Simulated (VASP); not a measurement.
# Nb16H (a cell with a defect) in VASP: single point with PBE+D3(BJ)

Aim: the single point of Nb16H (a cell with a defect) with PBE+D3(BJ).

Program: VASP 6.6.1. These are calculated values, not measurements. Logs are shortened: lines on timing, memory, paths and dates and some standing lists are left out, and cuts for length are marked.

## Step 1: The cell of the first run

The cell holds a defect, 17 atoms: a = 6.600 Å, b = 6.600 Å, c = 6.600 Å, α = 90.00°, β = 90.00°, γ = 90.00°.

## Step 2: Single point, PBE+D3(BJ)

The input, INCAR:

```
  ALGO = Normal
  EDIFF = 1E-6
  ENCUT = 520
  GGA = PE
  ISIF = 2
  ISMEAR = -1
  IVDW = 12
  LASPH = T
  LCHARG = F
  LREAL = Auto
  LWAVE = F
  NBANDS = 118
  NELM = 60
  PREC = Accurate
  SIGMA = 0.15
```

The input, KPOINTS:

```
k-points
0
Gamma
  3 3 3
```

The input, POSCAR:

```
Nb16H
1.0
    6.6000000000      0.0000000000      0.0000000000
    0.0000000000      6.6000000000      0.0000000000
    0.0000000000      0.0000000000      6.6000000000
Nb H
16 1
Direct
    0.0002739394     -0.0012478788     -0.0001742424
    0.4944109091     -0.0075493939     -0.0001640909
    0.0002865152      0.5006015152     -0.0001737879
    0.0021453030     -0.0003268182      0.4998187879
    0.2496922727      0.2496709091      0.2507574242
    0.4944718182      0.5068215152     -0.0001642424
    0.5014610606     -0.0000174242      0.4998353030
    0.7555237879      0.2496910606      0.2569892424
    0.0021546970      0.4997224242      0.4998192424
    0.2478265152      0.7496577273      0.2498639394
    0.2496983333      0.2496704545      0.7489004545
    0.5014851515      0.4993828788      0.4998363636
    0.7484980303      0.7496895455      0.2495284848
    0.7555553030      0.2496912121      0.7426269697
    0.2478309091      0.7496572727      0.7498159091
    0.7485107576      0.7496884848      0.7501357576
    0.6249548485      0.2495692424     -0.0002240909
```

Potentials or basis: VASP PAW PBE potentials, release 64 (Nb_sv, H).

Launch:

```console
$ cat potpaw_PBE.64/Nb_sv/POTCAR potpaw_PBE.64/H/POTCAR > POTCAR
$ mpirun -np 1 vasp_std > vasp.out
```

OUTCAR:

```text
EDIFF = 1E-6
   ENCUT = 520
   GGA = PE
   ISIF = 2
   ISMEAR = -1
   IVDW = 12
   LASPH = T
   LREAL = Auto
   NELM = 60
   PREC = Accurate
 IVDW          = 12

 ion  position               nearest neighbor table
   1  0.000  0.999  1.000-  15 2.85  10 2.85  16 2.86  13 2.86  11 2.86   5 2.86   8 2.87  14 2.87

   2  0.494  0.992  1.000-  17 1.90  15 2.82  10 2.82  13 2.85  16 2.85   5 2.87  11 2.87   8 2.96
                            14 2.96
   3  0.000  0.501  1.000-  15 2.84  10 2.85  16 2.86  13 2.86   5 2.86  11 2.86   8 2.87  14 2.87

   4  0.002  1.000  0.500-  14 2.82   8 2.82  10 2.84  15 2.84   5 2.84  11 2.85  13 2.87  16 2.87

   5  0.250  0.250  0.251-   4 2.84   9 2.85   7 2.86  12 2.86   3 2.86   1 2.86   6 2.87   2 2.87

   6  0.494  0.507  1.000-  17 1.90  15 2.82  10 2.82  13 2.85  16 2.85   5 2.87  11 2.87   8 2.95
                            14 2.95
   7  0.501  1.000  0.500-  14 2.85   8 2.85  13 2.85  16 2.85  11 2.86   5 2.86  10 2.87  15 2.87

   8  0.756  0.250  0.257-  17 1.90   4 2.82   9 2.82  12 2.85   7 2.85   3 2.87   1 2.87   6 2.95
                             2 2.96
   9  0.002  0.500  0.500-  14 2.82   8 2.82  10 2.84  15 2.84   5 2.85  11 2.85  13 2.87  16 2.87

  10  0.248  0.750  0.250-   2 2.82   6 2.82   9 2.84   4 2.84   3 2.85   1 2.85  12 2.87   7 2.87

  11  0.250  0.250  0.749-   4 2.85   9 2.85   7 2.86  12 2.86   1 2.86   3 2.86   6 2.87   2 2.87

  12  0.501  0.499  0.500-  14 2.85   8 2.85  13 2.85  16 2.85  11 2.86   5 2.86  10 2.87  15 2.87

  13  0.748  0.750  0.250-   2 2.85   6 2.85  12 2.85   7 2.85   1 2.86   3 2.86   9 2.87   4 2.87

  14  0.756  0.250  0.743-  17 1.90   4 2.82   9 2.82  12 2.85   7 2.85   3 2.87   1 2.87   6 2.95
                             2 2.96
  15  0.248  0.750  0.750-   2 2.82   6 2.82   9 2.84   4 2.84   3 2.84   1 2.85  12 2.87   7 2.87

  16  0.749  0.750  0.750-   2 2.85   6 2.85  12 2.85   7 2.85   1 2.86   3 2.86   9 2.87   4 2.87

  17  0.625  0.250  1.000-   2 1.90  14 1.90   6 1.90   8 1.90

  LATTYP: Found a simple cubic cell.
 ALAT       =     6.6000000000

  Lattice vectors:

 A1 = (   6.6000000000,   0.0000000000,   0.0000000000)
 A2 = (   0.0000000000,   6.6000000000,   0.0000000000)
 A3 = (   0.0000000000,   0.0000000000,   6.6000000000)

Analysis of symmetry for initial positions (statically):
=====================================================================
 Subroutine PRICEL returns:
 Original cell was already a primitive cell.

 Routine SETGRP: Setting up the symmetry group for a
 simple cubic supercell.

 Subroutine GETGRP returns: Found  1 space group operations
 (whereof  1 operations were pure point group operations)
 out of a pool of 48 trial point group operations.

The static configuration has the point symmetry C_1 .

Analysis of symmetry for dynamics (positions and initial velocities):
=====================================================================
 Subroutine PRICEL returns:
 Original cell was already a primitive cell.

 Routine SETGRP: Setting up the symmetry group for a
 simple cubic supercell.

 Subroutine GETGRP returns: Found  1 space group operations
 (whereof  1 operations were pure point group operations)
 out of a pool of 48 trial point group operations.

The dynamic configuration has the point symmetry C_1 .

 Subroutine INISYM returns: Found  1 space group operations
 (whereof  1 operations are pure point group operations),
 and found     1 'primitive' translations

----------------------------------------------------------------------------------------

                                     Primitive cell

  volume of cell :     287.4960

  direct lattice vectors                    reciprocal lattice vectors
     6.600000000  0.000000000  0.000000000     0.151515152  0.000000000  0.000000000
     0.000000000  6.600000000  0.000000000     0.000000000  0.151515152  0.000000000
     0.000000000  0.000000000  6.600000000     0.000000000  0.000000000  0.151515152

  length of vectors
     6.600000000  6.600000000  6.600000000     0.151515152  0.151515152  0.151515152

  position of ions in fractional coordinates (direct lattice)
     0.000273939  0.998752121  0.999825758
     0.494410909  0.992450606  0.999835909
     0.000286515  0.500601515  0.999826212
     0.002145303  0.999673182  0.499818788
     0.249692273  0.249670909  0.250757424
     0.494471818  0.506821515  0.999835758
[... 9 lines left out ...]
     0.748510758  0.749688485  0.750135758
     0.624954849  0.249569242  0.999775909

  ion indices of the primitive-cell ions
   primitive index   ion index
                 1           1
                 2           2
                 3           3
                 4           4
                 5           5
                 6           6
[... 9 lines left out ...]
                16          16
                17          17

----------------------------------------------------------------------------------------

 KPOINTS: k-points

Automatic generation of k-mesh.
 Grid dimensions read from file:
 generate k-points for:    3    3    3

 Generating k-lattice:

  Cartesian coordinates                     Fractional coordinates (reciprocal lattice)
     0.050505051  0.000000000  0.000000000     0.333333333  0.000000000  0.000000000
     0.000000000  0.050505051  0.000000000     0.000000000  0.333333333  0.000000000
     0.000000000  0.000000000  0.050505051     0.000000000  0.000000000  0.333333333

  Length of vectors
     0.050505051  0.050505051  0.050505051

  Shift w.r.t. Gamma in fractional coordinates (k-lattice)
     0.000000000  0.000000000  0.000000000

 Subroutine IBZKPT returns following result:
 ===========================================

 Found     14 irreducible k-points:

 Following reciprocal coordinates:
            Coordinates               Weight
  0.000000  0.000000  0.000000      1.000000
  0.333333  0.000000  0.000000      2.000000
  0.000000  0.333333  0.000000      2.000000
  0.000000  0.000000  0.333333      2.000000
  0.333333  0.333333  0.000000      2.000000
  0.000000  0.333333  0.333333      2.000000
  0.333333  0.000000  0.333333      2.000000
 -0.333333  0.333333  0.000000      2.000000
 -0.333333  0.000000  0.333333      2.000000
  0.000000 -0.333333  0.333333      2.000000
  0.333333  0.333333  0.333333      2.000000
 -0.333333  0.333333  0.333333      2.000000
 -0.333333 -0.333333  0.333333      2.000000
  0.333333 -0.333333  0.333333      2.000000
   k-points           NKPTS =     14   k-points in BZ     NKDIM =     14   number of bands    NBANDS=    118
   number of dos      NEDOS =    301   number of ions     NIONS =     17
   total plane-waves  NPLWV = 125000
   dimension x,y,z NGX =    50 NGY =   50 NGZ =   50
   dimension x,y,z NGXF=   100 NGYF=  100 NGZF=  100
   ions per type =              16   1
   NGX,Y,Z   is equivalent  to a cutoff of  12.59, 12.59, 12.59 a.u.
   NGXF,Y,Z  is equivalent  to a cutoff of  25.19, 25.19, 25.19 a.u.
 SYSTEM =  unknown system
   PREC   = accura    normal or accurate (medium, high low for compatibility)
   ISTART =      0    job   : 0-new  1-cont  2-samecut
   ICHARG =      2    charge: 1-file 2-atom 10-const
   ISPIN  =      1    spin polarized calculation?
   LNONCOLLINEAR =      F non collinear calculations
   LSORBIT =      F    spin-orbit coupling
   LASPH  =      T    aspherical Exc in radial PAW
   ENCUT  =  520.0 eV  38.22 Ry    6.18 a.u.  12.27 12.27 12.27*2*pi/ulx,y,z
   NELM   =     60;   NELMIN=  2; NELMDL= -5     # of ELM steps
   EDIFF  = 0.1E-05   stopping-criterion for ELM
   LREAL  =      T    real-space projection
   EDIFFG = 0.1E-04   stopping-criterion for IOM
   NSW    =      0    number of steps for IOM
   IBRION =     -1    ionic relax: 0-MD 1-quasi-New 2-CG
   NFREE  =      0    steps in history (QN), initial steepest desc. (CG)
   ISIF   =      2    stress and relaxation
   ISYM   =      2    0-nonsym 1-usesym 2-fastsym
   POTIM  = 0.5000    time-step for ionic-motion
   TEBEG  =    0.0;   TEEND  =   0.0 temperature during run
   PSTRESS=    0.0 pullay stress
   NELECT =     209.0000    total number of electrons
   NUPDOWN=      -1.0000    fix difference up-down
   EMIN   =  10.00;   EMAX   =-10.00  energy-range for DOS
   EFERMI =   0.00;   METHOD = LEGACY
   ISMEAR =    -1;   SIGMA  =   0.15  broadening in eV -4-tet -1-fermi 0-gaus
   EFERMI_NEDOS =   21; number of points for ismear=-14 and -15
   IALGO  =     38    algorithm
   IMIX   =      4    mixing-type and parameters
     AMIX     =   0.40;   BMIX     =  1.00
     AMIX_MAG =   1.60;   BMIX_MAG =  1.00
  volume/ion in A,a.u.               =      16.91       114.12
  Fermi-wavevector in a.u.,A,eV,Ry     =   1.472018  2.781710 29.481589  2.166836
  Thomas-Fermi vector in A             =   2.587083
   LORBIT       =      0    0 simple, 1 ext, 2 COOP (PROOUT), +10 PAW based schemes
   GGA     = PE    functional components
   LHFCALC =     F    Hartree Fock is set to
   AEXX    =    0.0000 exact exchange contribution
   IVDW    =    12    specifies the selected vdW correction
   LEPSILON=     F    determine dielectric tensor
   LRPA    =     F    only Hartree local field effects (RPA)
 non-spin polarized calculation
  energy-cutoff  :      520.00
  volume of cell :      287.50
 maximum number of plane-waves:      7809
 NGX is ok and might be reduce to    50

 number of electron     209.0000021 magnetization

 Free energy of the ion-electron system (eV)
  ---------------------------------------------------
  ext. energy  EPLUGINS =         0.00000000
  ---------------------------------------------------
  free energy    TOTEN  =      -168.06309558 eV

  energy without entropy =     -166.72146534  energy(sigma->0) =     -167.39228046

 E-fermi :  11.3212     XC(G=0): -12.5441

 val. band max:       11.2841222994   @ k =  -0.3333   0.3333   0.0000
 cond. band min:      11.4093737124   @ k =   0.3333   0.0000   0.3333
 fundamental gap:      0.1252514130
 Fermi energy:        11.3211756579

 k-point     1 :       0.0000    0.0000    0.0000
  band No.  band energies     occupation
      1     -43.0884      2.00000
      2     -42.8990      2.00000
      3     -42.8836      2.00000
      4     -42.8835      2.00000
      5     -42.8681      2.00000
      6     -42.8602      2.00000
[... 108 lines left out ...]
    115      13.5305      0.00000
    116      13.5435      0.00000
[... 1545 lines left out ...]
    115      13.6595      0.00000
    116      13.7006      0.00000
 [bands above 116 left out]

------------------------ aborting loop because EDIFF is reached ----------------------------------------

 Edisp (eV)  -12.01380

 E8    (eV) :    -5.8008

  FORCE on cell =-STRESS in cart. coord.  units (eV):
  Direction    XX          YY          ZZ          XY          YZ          ZX
  --------------------------------------------------------------------------------------
  -------------------------------------------------------------------------------------
  Total      -7.11597    -6.78870    -6.79389     0.00393    -0.00023    -0.00082
  in kB     -39.65637   -37.83253   -37.86147     0.02190    -0.00126    -0.00455
  external pressure =      -38.45 kB  Pullay stress =        0.00 kB

 VOLUME and BASIS-vectors are now :
 -----------------------------------------------------------------------------
  energy-cutoff  :      520.00
  volume of cell :      287.50
      direct lattice vectors                 reciprocal lattice vectors
     6.600000000  0.000000000  0.000000000     0.151515152  0.000000000  0.000000000
     0.000000000  6.600000000  0.000000000     0.000000000  0.151515152  0.000000000
     0.000000000  0.000000000  6.600000000     0.000000000  0.000000000  0.151515152

 POSITION                                       TOTAL-FORCE (eV/Angst)
 -----------------------------------------------------------------------------------
      0.00181      6.59176      6.59885        -0.000166      0.002314      0.000105
      3.26311      6.55017      6.59892        -0.002452     -0.001388     -0.000393
      0.00189      3.30397      6.59885        -0.000266     -0.003644      0.000081
      0.01416      6.59784      3.29880        -0.003592     -0.000519      0.000232
      1.64797      1.64783      1.65500        -0.000097      0.000341     -0.004110
      3.26351      3.34502      6.59892        -0.004051      0.002145     -0.000425
[... 9 lines left out ...]
      4.94017      4.94794      4.95090         0.002774     -0.000579     -0.002458
      4.12470      1.64716      6.59852         0.000462      0.002423      0.001074
 -----------------------------------------------------------------------------------
    total drift:                                0.008008      0.000903      0.000762

  FREE ENERGIE OF THE ION-ELECTRON SYSTEM (eV)
  ---------------------------------------------------
  free  energy   TOTEN  =      -180.0768972297 eV

  energy  without entropy=     -178.7352669953  energy(sigma->0) =     -179.40608211
```

Wall time 21 min (1 thread of Intel Xeon 8481C, shared host); peak memory 0.53 GiB.

Results:

- Free energy: -180.0769 eV
- Pressure: -3.8 GPa
- Largest force: 0.005 eV/Å
- Band gap on the k mesh: zero (an odd number of electrons rules out a gap without spin polarisation)
- Dispersion energy per atom: -0.707 eV

Forces on the atoms (eV/Å):
```
Nb   0.000  0.002  0.000
Nb  -0.002 -0.001  0.000
Nb   0.000 -0.004  0.000
Nb  -0.004 -0.001  0.000
Nb   0.000  0.000 -0.004
Nb  -0.004  0.002  0.000
Nb  -0.002 -0.002  0.000
Nb   0.002 -0.001  0.001
Nb  -0.003  0.000  0.000
Nb   0.005  0.000  0.000
Nb  -0.001  0.000  0.004
Nb  -0.003  0.002  0.000
Nb   0.003 -0.001  0.002
Nb   0.001 -0.001 -0.001
Nb   0.005  0.000  0.000
Nb   0.003 -0.001 -0.002
H    0.000  0.002  0.001
```

The gap in the log of VASP goes by the Fermi energy; the results here count the filled bands.